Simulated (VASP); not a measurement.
The system is LaOsN3.

```
CELL_PARAMETERS angstrom
3.95056 0.00000 0.00000
0.00000 3.95056 0.00000
0.00000 0.00000 3.95056
ATOMIC_POSITIONS crystal
La 0.50000 0.50000 0.50000
N 0.50000 0.00000 0.00000
N 0.00000 0.50000 0.00000
N 0.00000 0.00000 0.50000
Os 0.00000 0.00000 0.00000
```

Base run:

- Program: VASP 6.6.1
- Functional: LDA
- Potentials or basis: VASP PAW LDA potentials, release 64 (La, N, Os)
- Cutoff: 600 eV
- k mesh: 5 × 5 × 5
- Occupations: gaussian, width 0.05 eV
- Spin: collinear spin
- Starting moments: [0.0, 0.01, 0.01, 0.01, 0.03] μB
- Hubbard terms: Os d U = 3.0 eV

Its results: pressure -14.5 GPa; net moment 0.13 μB per cell.

Q: The run is repeated on the same cell with these changes: spin from collinear spin to collinear spin, zero start; moments at the start from [0.0, 0.01, 0.01, 0.01, 0.03] to [0.0, 0.0, 0.0, 0.0, 0.0]. What comes out?

A: Pressure -14.5 GPa; net moment 0.00 μB per cell.

Caveats: the cell stands under tension.

Cost: of two timed runs behind this (LDA+U single point; inputs of 5 atoms), the shorter needed 36 s of wall time and the longer 71 s, on one MPI rank of Intel Xeon 8481C. Launch command: `mpirun -np 1 vasp_std > vasp.out`. The hosts were shared, so the times are rough.
